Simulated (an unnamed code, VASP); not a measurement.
**Na in VASP and in the unnamed code**

```
Na
1.0
     3.76700    0.00000    0.00000
    -1.88350    3.26232    0.00000
     0.00000    0.00000    6.24631
Na
2
Cartesian
  0.0000 2.1749 1.5616
  1.8835 1.0874 4.6847
```

Change from the starting cell: strain +0.000 along x and y, +0.015 along z, atoms carried along.

Alike in both runs: task single point; functional PBEsol; k mesh 12 × 12 × 8; occupations gaussian, width 0.15 eV; no spin polarisation.

|  | VASP | unnamed code |
| --- | --- | --- |
| version | VASP 6.6.1 | unnamed code |
| potentials or method | VASP PAW PBE potentials, release 64 (Na_pv) | scalar-relativistic, plane waves, PAW |
| plane-wave cutoff (eV) | 520 | 420 |
| valence electrons in the cell | 14 | 18 |

|  | VASP | unnamed code | unnamed code less VASP |
| --- | --- | --- | --- |
| gap on the k mesh at the Fermi level (eV) | none | none | - |
| pressure (GPa) | -0.4 | -0.4 | +0.04 |
| traceless stress, the component that is largest in VASP (GPa) | -0.19 | -0.19 | +0.002 |

VASP's potentials were made for PBE, not for PBEsol. A gap of «none» marks a metal or a gap that the smearing closes. The functional is the same, so the differences come from potentials, cutoffs and numerics. VASP's potentials hold 14 valence electrons a cell and the unnamed code's 18, so a difference there can come from the potentials and not from the codes.

Run times:

- unnamed code: 8.1 s of wall time on 1 thread of an Arm Neoverse N1, started by `dft run input.yaml --threads 1 --pin off --max-ram 2560MiB --backend cpu --events-out ev --progress --plain --runs-dir out`.

Each time is that of a single run on a host shared with other jobs, which can slow it. A run may also have computed things that aren't shown. The unnamed code was a development build. These times show the scale of the cost.
